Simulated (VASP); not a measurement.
A run of VASP 6.6.1:

INCAR

```
SYSTEM = TaH3Br
PREC     = Accurate       ! precision mode
ENCUT    = 500            ! plane-wave cutoff, eV
EDIFF    = 1E-7           ! SCF threshold, eV
ISMEAR   = 0              ! smearing method
SIGMA    = 0.1            ! smearing width, eV
LREAL    = .FALSE.        ! projectors in reciprocal space
LASPH    = .TRUE.         ! aspherical terms in the spheres
NELM     = 120            ! most SCF steps
ALGO     = Normal         ! electronic algorithm
ISIF     = 3              ! what is computed and relaxed
LWAVE    = .FALSE.        ! write WAVECAR
LCHARG   = .FALSE.        ! write CHGCAR
GGA      = PE             ! functional
IBRION   = 2              ! ionic algorithm
NSW      = 90             ! ionic steps
EDIFFG   = -0.04          ! ionic threshold
GGA_COMPAT= .FALSE.      
NELMIN   = 4
```

File KPOINTS:

```
Automatic mesh
0
G
  4 4 4
  0 0 0
```

File POSCAR:

```
TaH3Br
1.0
    3.9468618300      0.0000000000      0.0000000000
    0.0000000000      3.9468618300      0.0000000000
    0.0000000000      0.0000000000      3.9468618300
Ta H Br
1 3 1
Direct
    0.5000000000      0.5000000000      0.5000000000
    0.5000000000      0.5000000000      0.0000000000
    0.0000000000      0.5000000000      0.5000000000
    0.5000000000      0.0000000000      0.5000000000
    0.0000000000      0.0000000000      0.0000000000
```

Potentials or basis: VASP PAW PBE potentials, release 64 (Ta_pv, H, Br).

Command:

```bash
$ cat potpaw_PBE.64/Ta_pv/POTCAR potpaw_PBE.64/H/POTCAR potpaw_PBE.64/Br/POTCAR > POTCAR
$ mpirun -np 1 vasp_std > vasp.out
```

Hardware: 1 thread of Intel Xeon 8481C (shared host).

Question: Estimate the wall time of this run.

Answer: It took 50 s on 1 thread of Intel Xeon 8481C (shared host), peak memory 0.18 GiB. Counts: scf iterations 33, k points 10, ion steps 3.
